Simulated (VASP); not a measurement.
# Ge (Fd-3m) in VASP: notebook

Runs on Ge. Level: LDA. Tasks: single point.

Everything below comes from runs of VASP 6.6.1. Logs are shortened: lines on timing, memory, paths and dates and some standing lists are left out, and cuts for length are marked.

**1. The cell of the first run**

It takes space group Fd-3m (No. 227, cubic). The conventional cell has a = 5.629 Å, b = 5.629 Å, c = 5.629 Å, α = 90.00°, β = 90.00°, γ = 90.00°. Ge (site symmetry -43m) has 4 Ge at 2.44 Å within 3.2 Å.

**2. Single point, LDA**

The input, INCAR:

```
SYSTEM = Ge
  PREC = Accurate
  ENCUT = 500
  EDIFF = 1E-6
  ISMEAR = -1
  SIGMA = 0.05
  LREAL = .FALSE.
  LASPH = .TRUE.
  NELM = 120
  ALGO = Normal
  ISIF = 2
  LWAVE = .FALSE.
  LCHARG = .FALSE.
  NBANDS = 21
  GGA_COMPAT = .FALSE.
```

The input, KPOINTS:

```
Automatic mesh
0
G
  9 9 9
  0 0 0
```

The input, POSCAR:

```
Ge
1.0
    0.0000000000      2.8144638177      2.8144638177
    2.8144638177      0.0000000000      2.8144638177
    2.8144638177      2.8144638177      0.0000000000
Ge
2
Direct
    0.5000000000      0.5000000000      0.5000000000
    0.7500000000      0.7500000000      0.7500000000
```

Potentials or basis: VASP PAW LDA potentials, release 64 (Ge_d).

Launch:

```bash
$ cat potpaw_LDA.64/Ge_d/POTCAR > POTCAR
$ mpirun -np 1 vasp_std > vasp.out
```

OUTCAR:

```text
SYSTEM = Ge
   PREC = Accurate
   ENCUT = 500
   EDIFF = 1E-6
   ISMEAR = -1
   LREAL = .FALSE.
   LASPH = .TRUE.
   NELM = 120
   ISIF = 2

 ion  position               nearest neighbor table
   1  0.500  0.500  0.500-   2 2.44   2 2.44   2 2.44   2 2.44
   2  0.750  0.750  0.750-   1 2.44   1 2.44   1 2.44   1 2.44

  LATTYP: Found a face centered cubic cell.
 ALAT       =     5.6289276354

  Lattice vectors:

 A1 = (   0.0000000000,   2.8144638177,   2.8144638177)
 A2 = (   2.8144638177,   0.0000000000,   2.8144638177)
 A3 = (   2.8144638177,   2.8144638177,   0.0000000000)

Analysis of symmetry for initial positions (statically):
=====================================================================
 Subroutine PRICEL returns:
 Original cell was already a primitive cell.

 Routine SETGRP: Setting up the symmetry group for a
 face centered cubic supercell.

 Subroutine GETGRP returns: Found 48 space group operations
 (whereof 24 operations were pure point group operations)
 out of a pool of 48 trial point group operations.

The static configuration has the point symmetry T_d .
 The point group associated with its full space group is O_h .

Analysis of symmetry for dynamics (positions and initial velocities):
=====================================================================
 Subroutine PRICEL returns:
 Original cell was already a primitive cell.

 Routine SETGRP: Setting up the symmetry group for a
 face centered cubic supercell.

 Subroutine GETGRP returns: Found 48 space group operations
 (whereof 24 operations were pure point group operations)
 out of a pool of 48 trial point group operations.

The dynamic configuration has the point symmetry T_d .
 The point group associated with its full space group is O_h .

 Subroutine INISYM returns: Found 48 space group operations
 (whereof 24 operations are pure point group operations),
 and found     1 'primitive' translations

----------------------------------------------------------------------------------------

                                     Primitive cell

  volume of cell :      44.5879

  direct lattice vectors                    reciprocal lattice vectors
     0.000000000  2.814463818  2.814463818    -0.177653732  0.177653732  0.177653732
     2.814463818  0.000000000  2.814463818     0.177653732 -0.177653732  0.177653732
     2.814463818  2.814463818  0.000000000     0.177653732  0.177653732 -0.177653732

  length of vectors
     3.980252902  3.980252902  3.980252902     0.307705289  0.307705289  0.307705289

  position of ions in fractional coordinates (direct lattice)
     0.500000000  0.500000000  0.500000000
     0.750000000  0.750000000  0.750000000

  ion indices of the primitive-cell ions
   primitive index   ion index
                 1           1
                 2           2

----------------------------------------------------------------------------------------

 KPOINTS: Automatic mesh

Automatic generation of k-mesh.
 Grid dimensions read from file:
 generate k-points for:    9    9    9

 Generating k-lattice:

  Cartesian coordinates                     Fractional coordinates (reciprocal lattice)
    -0.019739304  0.019739304  0.019739304     0.111111111  0.000000000  0.000000000
     0.019739304 -0.019739304  0.019739304     0.000000000  0.111111111  0.000000000
     0.019739304  0.019739304 -0.019739304     0.000000000  0.000000000  0.111111111

  Length of vectors
     0.034189477  0.034189477  0.034189477

  Shift w.r.t. Gamma in fractional coordinates (k-lattice)
     0.000000000  0.000000000  0.000000000

 Subroutine IBZKPT returns following result:
 ===========================================

 Found     35 irreducible k-points:

 Following reciprocal coordinates:
            Coordinates               Weight
  0.000000  0.000000  0.000000      1.000000
  0.111111  0.000000  0.000000      8.000000
  0.222222  0.000000  0.000000      8.000000
  0.333333  0.000000  0.000000      8.000000
  0.444444  0.000000  0.000000      8.000000
  0.111111  0.111111  0.000000      6.000000
[... 16 lines left out ...]
 -0.333333  0.333333  0.000000     12.000000
  0.444444  0.444444  0.000000      6.000000
 [... further k-points ...]
   k-points           NKPTS =     35   k-points in BZ     NKDIM =     35   number of bands    NBANDS=     21
   number of dos      NEDOS =    301   number of ions     NIONS =      2
   total plane-waves  NPLWV =  27000
   dimension x,y,z NGX =    30 NGY =   30 NGZ =   30
   dimension x,y,z NGXF=    60 NGYF=   60 NGZF=   60
   ions per type =               2
   NGX,Y,Z   is equivalent  to a cutoff of  12.53, 12.53, 12.53 a.u.
   NGXF,Y,Z  is equivalent  to a cutoff of  25.06, 25.06, 25.06 a.u.
 SYSTEM =  Ge
   PREC   = accura    normal or accurate (medium, high low for compatibility)
   ISTART =      0    job   : 0-new  1-cont  2-samecut
   ICHARG =      2    charge: 1-file 2-atom 10-const
   ISPIN  =      1    spin polarized calculation?
   LNONCOLLINEAR =      F non collinear calculations
   LSORBIT =      F    spin-orbit coupling
   LASPH  =      T    aspherical Exc in radial PAW
   ENCUT  =  500.0 eV  36.75 Ry    6.06 a.u.   7.26  7.26  7.26*2*pi/ulx,y,z
   NELM   =    120;   NELMIN=  2; NELMDL= -5     # of ELM steps
   EDIFF  = 0.1E-05   stopping-criterion for ELM
   LREAL  =      F    real-space projection
   EDIFFG = 0.1E-04   stopping-criterion for IOM
   NSW    =      0    number of steps for IOM
   IBRION =     -1    ionic relax: 0-MD 1-quasi-New 2-CG
   NFREE  =      0    steps in history (QN), initial steepest desc. (CG)
   ISIF   =      2    stress and relaxation
   ISYM   =      2    0-nonsym 1-usesym 2-fastsym
   POTIM  = 0.5000    time-step for ionic-motion
   TEBEG  =    0.0;   TEEND  =   0.0 temperature during run
   PSTRESS=    0.0 pullay stress
   NELECT =      28.0000    total number of electrons
   NUPDOWN=      -1.0000    fix difference up-down
   EMIN   =  10.00;   EMAX   =-10.00  energy-range for DOS
   EFERMI =   0.00;   METHOD = LEGACY
   ISMEAR =    -1;   SIGMA  =   0.05  broadening in eV -4-tet -1-fermi 0-gaus
   EFERMI_NEDOS =   21; number of points for ismear=-14 and -15
   IALGO  =     38    algorithm
   IMIX   =      4    mixing-type and parameters
     AMIX     =   0.40;   BMIX     =  1.00
     AMIX_MAG =   1.60;   BMIX_MAG =  1.00
  volume/ion in A,a.u.               =      22.29       150.45
  Fermi-wavevector in a.u.,A,eV,Ry     =   1.401916  2.649236 26.740443  1.965367
  Thomas-Fermi vector in A             =   2.524729
   LORBIT       =      0    0 simple, 1 ext, 2 COOP (PROOUT), +10 PAW based schemes
   GGA     = CA    functional components
   LHFCALC =     F    Hartree Fock is set to
   AEXX    =    0.0000 exact exchange contribution
   IVDW    =     0    specifies the selected vdW correction
   LEPSILON=     F    determine dielectric tensor
   LRPA    =     F    only Hartree local field effects (RPA)
 non-spin polarized calculation
  energy-cutoff  :      500.00
  volume of cell :       44.59
 maximum number of plane-waves:      1153
 NGX is ok and might be reduce to    30

 number of electron      28.0000032 magnetization

 Free energy of the ion-electron system (eV)
  ---------------------------------------------------
  ext. energy  EPLUGINS =         0.00000000
  ---------------------------------------------------
  free energy    TOTEN  =       -10.38590053 eV

  energy without entropy =      -10.38514709  energy(sigma->0) =      -10.38552381

 E-fermi :   4.8937     XC(G=0): -10.3605

 val. band max:        4.8750563411   @ k =   0.0000   0.0000   0.0000
 cond. band min:       5.0140159139   @ k =   0.4444   0.0000   0.0000
 fundamental gap:      0.1389595728
 Fermi energy:         4.8936813953

 k-point     1 :       0.0000    0.0000    0.0000
  band No.  band energies     occupation
      1     -20.0871      2.00000
      2     -20.0871      2.00000
      3     -20.0871      2.00000
      4     -20.0492      2.00000
      5     -20.0492      2.00000
      6     -19.8301      2.00000
[... 13 lines left out ...]
     20      14.4666      0.00000
     21      14.4666      0.00000

 k-point     2 :       0.1111    0.0000    0.0000
  band No.  band energies     occupation
      1     -20.0942      2.00000
      2     -20.0942      2.00000
      3     -20.0850      2.00000
      4     -20.0394      2.00000
      5     -20.0394      2.00000
      6     -19.8405      2.00000
[... 13 lines left out ...]
     20      13.6009      0.00000
     21      13.6009      0.00000

 k-point     3 :       0.2222    0.0000    0.0000
  band No.  band energies     occupation
      1     -20.1041      2.00000
      2     -20.1041      2.00000
      3     -20.0797      2.00000
      4     -20.0230      2.00000
      5     -20.0230      2.00000
      6     -19.8538      2.00000
[... 13 lines left out ...]
     20      13.1674      0.00000
     21      13.1674      0.00000

 k-point     4 :       0.3333    0.0000    0.0000
  band No.  band energies     occupation
      1     -20.1100      2.00000
      2     -20.1100      2.00000
      3     -20.0735      2.00000
      4     -20.0112      2.00000
      5     -20.0112      2.00000
      6     -19.8622      2.00000
[... 13 lines left out ...]
     20      13.8848      0.00000
     21      13.8848      0.00000

 k-point     5 :       0.4444    0.0000    0.0000
  band No.  band energies     occupation
      1     -20.1123      2.00000
      2     -20.1123      2.00000
      3     -20.0694      2.00000
      4     -20.0062      2.00000
      5     -20.0062      2.00000
      6     -19.8652      2.00000
[... 13 lines left out ...]
     20      15.5076      0.00000
     21      15.5076      0.00000

 k-point     6 :       0.1111    0.1111    0.0000
  band No.  band energies     occupation
      1     -20.0941      2.00000
      2     -20.0919      2.00000
      3     -20.0919      2.00000
      4     -20.0418      2.00000
      5     -20.0290      2.00000
      6     -19.8603      2.00000
[... 13 lines left out ...]
     20      12.4869      0.00000
     21      14.6781      0.00000

 k-point     7 :       0.2222    0.1111    0.0000
  band No.  band energies     occupation
      1     -20.1061      2.00000
      2     -20.0994      2.00000
      3     -20.0854      2.00000
      4     -20.0293      2.00000
      5     -20.0107      2.00000
      6     -19.8794      2.00000
[... 13 lines left out ...]
     20      13.3788      0.00000
     21      14.3383      0.00000
[... 291 lines left out ...]
      1     -20.1144      2.00000
      2     -20.1144      2.00000
      3     -20.0821      2.00000
      4     -19.9886      2.00000
      5     -19.9603      2.00000
      6     -19.9411      2.00000
[... 13 lines left out ...]
     20      16.3764      0.00000
     21      16.6413      0.00000

 k-point    21 :       0.4444    0.3333    0.0000
  band No.  band energies     occupation
      1     -20.1257      2.00000
      2     -20.1189      2.00000
      3     -20.0604      2.00000
      4     -19.9786      2.00000
      5     -19.9703      2.00000
      6     -19.9227      2.00000
[... 13 lines left out ...]
     20      16.5256      0.00000
     21      17.2532      0.00000

 k-point    22 :      -0.4444    0.3333    0.0000
  band No.  band energies     occupation
      1     -20.1376      2.00000
      2     -20.1223      2.00000
      3     -20.0368      2.00000
      4     -19.9729      2.00000
      5     -19.9533      2.00000
      6     -19.9254      2.00000
[... 13 lines left out ...]
     20      15.5036      0.00000
     21      17.8070      0.00000

 k-point    23 :      -0.3333    0.3333    0.0000
  band No.  band energies     occupation
      1     -20.1411      2.00000
      2     -20.1237      2.00000
      3     -20.0307      2.00000
      4     -19.9574      2.00000
      5     -19.9509      2.00000
      6     -19.9372      2.00000
[... 13 lines left out ...]
     20      13.8410      0.00000
     21      18.4119      0.00000

 k-point    24 :       0.4444    0.4444    0.0000
  band No.  band energies     occupation
      1     -20.1214      2.00000
      2     -20.1214      2.00000
      3     -20.0531      2.00000
      4     -20.0109      2.00000
      5     -19.9499      2.00000
      6     -19.9093      2.00000
[... 13 lines left out ...]
     20      17.1838      0.00000
     21      17.8699      0.00000

 [... further k-points ...]

------------------------ aborting loop because EDIFF is reached ----------------------------------------

  FORCE on cell =-STRESS in cart. coord.  units (eV):
  Direction    XX          YY          ZZ          XY          YZ          ZX
  --------------------------------------------------------------------------------------
  -------------------------------------------------------------------------------------
  Total       -0.0288362     -0.0288362     -0.0288362      0.0000000      0.0000000     -0.0000000
  in kB       -1.0361715     -1.0361715     -1.0361715      0.0000000      0.0000000     -0.0000000
  external PRESSURE =      -1.0361715 kB  Pullay stress =       0.0000000 kB

 VOLUME and BASIS-vectors are now :
 -----------------------------------------------------------------------------
  energy-cutoff  :      500.00
  volume of cell :       44.59
      direct lattice vectors                 reciprocal lattice vectors
     0.000000000  2.814463818  2.814463818    -0.177653732  0.177653732  0.177653732
     2.814463818  0.000000000  2.814463818     0.177653732 -0.177653732  0.177653732
     2.814463818  2.814463818  0.000000000     0.177653732  0.177653732 -0.177653732

 POSITION                                       TOTAL-FORCE (eV/Angst)
 -----------------------------------------------------------------------------------
      2.81446      2.81446      2.81446        -0.000000     -0.000000     -0.000000
      4.22170      4.22170      4.22170         0.000000      0.000000      0.000000
 -----------------------------------------------------------------------------------
    total drift:                                0.000000     -0.000000     -0.000000

  FREE ENERGIE OF THE ION-ELECTRON SYSTEM (eV)
  ---------------------------------------------------
  free  energy   TOTEN  =       -10.3859005308 eV

  energy  without entropy=      -10.3851470888  energy(sigma->0) =      -10.38552381
```

Wall time 20 s (1 thread of Intel Xeon (Emerald Rapids), shared host); peak memory 0.15 GiB.

What came out:

- Free energy: -10.3859 eV
- Pressure: -0.1 GPa
- Band gap on the k mesh: zero (filled and empty bands touch)

Caveat: semilocal functionals underestimate gaps, and a narrow one can read as zero.

**3. Single point, LDA**

Edit INCAR of step 2 so:

```diff
@@ -4,4 +4,4 @@
   EDIFF = 1E-6
-  ISMEAR = -1
-  SIGMA = 0.05
+  ISMEAR = 1
+  SIGMA = 0.3
   LREAL = .FALSE.
```

The input, KPOINTS:

```
regular mesh
0
G
  10 10 10
  0 0 0
```

The input, POSCAR:

```
Ge
1.0
    0.0000000000      2.8147752533      2.8147752533
    2.8147752533      0.0000000000      2.8147752533
    2.8147752533      2.8147752533      0.0000000000
Ge
2
Direct
    0.5000000000      0.5000000000      0.5000000000
    0.7500000000      0.7500000000      0.7500000000
```

Potentials or basis: VASP PAW LDA potentials, release 64 (Ge_d).

Launch:

```bash
$ cat potpaw_LDA.64/Ge_d/POTCAR > POTCAR
$ mpirun -np 1 vasp_std > vasp.out
```

It took 46 s on 1 thread of Intel Xeon 8481C, shared host; peak memory 0.16 GiB.

Results (log left out):

| Item | Value |
| --- | --- |
| Free energy | -10.3879 eV |
| Pressure | -0.1 GPa |
| Band gap on the k mesh | zero (filled and empty bands touch) |

Levels at points of the mesh, in eV from the Fermi level:
```
           k point  band 12  band 13  band 14  band 15  band 16  band 17
(0.00, 0.00, 0.00)    -0.01    -0.01    -0.01    -0.01     2.53     2.53
(0.50, 0.00, 0.00)    -7.71    -1.43    -1.43     0.11     3.72     3.72
(0.50, 0.50, 0.00)    -8.99    -3.13    -3.13     0.64     0.64     9.53
```

Caveat: semilocal functionals underestimate gaps, and a narrow one can read as zero.

The gap in the log of VASP goes by the Fermi energy; the results here count the filled bands.